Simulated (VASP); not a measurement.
Input of a VASP 6.6.1 run:

INCAR

```
SYSTEM = Mo3Ir2
  ALGO = Normal
  EDIFF = 1E-6
  ENCUT = 500
  GGA = PE
  GGA_COMPAT = .False.
  ISIF = 2
  ISMEAR = 0
  LASPH = .True.
  LCHARG = .False.
  LREAL = .False.
  LWAVE = .False.
  NBANDS = 71
  NELM = 120
  PREC = Accurate
  SIGMA = 0.1
```

The input KPOINTS:

```
k-points
0
Gamma
  4 4 4
  0 0 0
```

POSCAR

```
Mo3Ir2
1.0
    4.8504066545      0.0013154560     -0.0015010168
   -2.3793061965      4.6922544986      0.0034098053
   -0.0323539479     -2.6265912919      6.6724277960
Mo Ir
6 4
Direct
    0.7734784445      0.5317502902      0.0929236240
    0.9916478118      0.9483407049      0.5068091967
    0.7190734011      0.7547370345      0.8022733760
    0.9240337904      0.1704606508      0.2046981358
    0.3175439319      0.9473415323      0.0000620035
    0.1060938848      0.5398665278      0.5941246042
    0.5843189879      0.1565819373      0.6972679687
    0.3906479208      0.7553390601      0.3016065179
    0.1805892182      0.3473637592      0.9014021341
    0.5125726085      0.3482185025      0.3988324394
```

Potentials or basis: VASP PAW PBE potentials, release 64 (Mo_sv, Ir).

Run with:

```sh
$ cat potpaw_PBE.64/Mo_sv/POTCAR potpaw_PBE.64/Ir/POTCAR > POTCAR
$ mpirun -np 1 vasp_std > vasp.out
```

(1) Predict the largest force.

(2) Estimate the pressure.

Answers

(1) 0.017 eV/Å.

(2) 0.4 GPa.

Caveat: the k points lie up to 0.37 Å⁻¹ apart, too coarse for converged energies and pressures of a metal.

The PBE single point behind this (10 atoms in its input) took 6.8 min of wall time on one MPI rank of virtual AMD Turin. The host was shared with other jobs, which can slow a run.
